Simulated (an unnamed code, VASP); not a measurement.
**Al2O3: VASP beside the unnamed code**

```
Al O
1.0
     2.46003    1.42030    4.17712
    -2.46003    1.42030    4.17712
     0.00000   -2.84059    4.17712
Al O
4 6
Direct
  0.84070 0.84070 0.84070
  0.65930 0.65930 0.65930
  0.15930 0.15930 0.15930
  0.34070 0.34070 0.34070
  0.05616 0.44384 0.75000
  0.75000 0.05616 0.44384
  0.44384 0.75000 0.05616
  0.94384 0.55616 0.25000
  0.25000 0.94384 0.55616
  0.55616 0.25000 0.94384
```

Alike in both runs: task single point; functional PBE; k mesh 6 × 6 × 6; occupations gaussian, width 0.05 eV; no spin polarisation.

```csv
,VASP,unnamed code
version,VASP 6.6.1,unnamed code
potentials or method,"VASP PAW PBE potentials, release 64 (Al, O)","scalar-relativistic, plane waves, PAW"
plane-wave cutoff (eV),520,520
valence electrons in the cell,48,48
```

```csv
,VASP,unnamed code,unnamed code less VASP
gap on the k mesh at the Fermi level (eV),5.52,5.53,+0.009
least direct gap on the mesh (eV),5.52,5.53,+0.009
pressure (GPa),4.8,4.8,0.00
"traceless stress, the component that is largest in VASP (GPa)",29.68,29.66,-0.017
rms of the force components (eV/Å),1.525,1.515,-0.0106
```

Atom by atom the forces differ by 0.013 eV/Å (rms over components).

Cost of the runs:

- unnamed code: 8.2 s of wall time on 2 threads of an Arm Neoverse N1, started by `dft run input.yaml --threads 2 --pin off --max-ram 4096MiB --backend cpu --events-out ev --progress --plain --runs-dir out`.

Each time is that of a single run on a shared host, so it is rough. A run may also have computed things that aren't shown. The unnamed code was a development build. These times show the scale of the cost.
